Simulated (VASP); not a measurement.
The system is AlCo (rocksalt type).

```xyz
2
Lattice="0.0000 2.4138 2.4138 2.4138 0.0000 2.4138 2.4138 2.4138 0.0000" Properties=species:S:1:pos:R:3 pbc="T T T"
Co    0.0000    0.0000    0.0000
Al    2.4138    2.4138    2.4138
```

```yaml
Program: VASP 6.6.1
Task: relaxation of cell and atoms
Functional: PBE
Potentials_or_basis: VASP PAW PBE potentials, release 64 (Co, Al)
Cutoff: 600 eV
k_mesh: 14 × 14 × 14
Occupations: fermi-dirac, width 0.08 eV
Spin: no spin polarisation
```

At the start: pressure -2.7 GPa; volume 14.06 Å³/atom.

Task: How do energy, volume and symmetry change on relaxing?

Result: Over 3 steps the energy falls by 2.9 meV/atom and the volume is 13.73 Å³/atom (-2.4 %); space group Fm-3m (No. 225, to 0.1 Å) before and after.

Step by step:
```tsv
step	energy change (eV)	largest force (eV/Å)	pressure (GPa)	volume (Å³)
1	0.0000	0.0000	-2.74	28.13
2	-0.0045	0.0000	1.44	27.16
3	-0.0058	0.0000	-0.03	27.46
```

Final structure:
```
Co Al
1.0
     0.00000    2.39468    2.39468
     2.39468    0.00000    2.39468
     2.39468    2.39468    0.00000
Co Al
1 1
Direct
  0.00000 0.00000 0.00000
  0.50000 0.50000 0.50000
```

Caveat: the run has no spin polarisation.

Timing: the PBE cell relaxation behind this (2 atoms in its input) took 65 s (wall time) on one MPI rank of AMD EPYC 9R14 (Zen 4). The command was `mpirun -np 1 vasp_std > vasp.out`. The host was shared, so the time is rough.
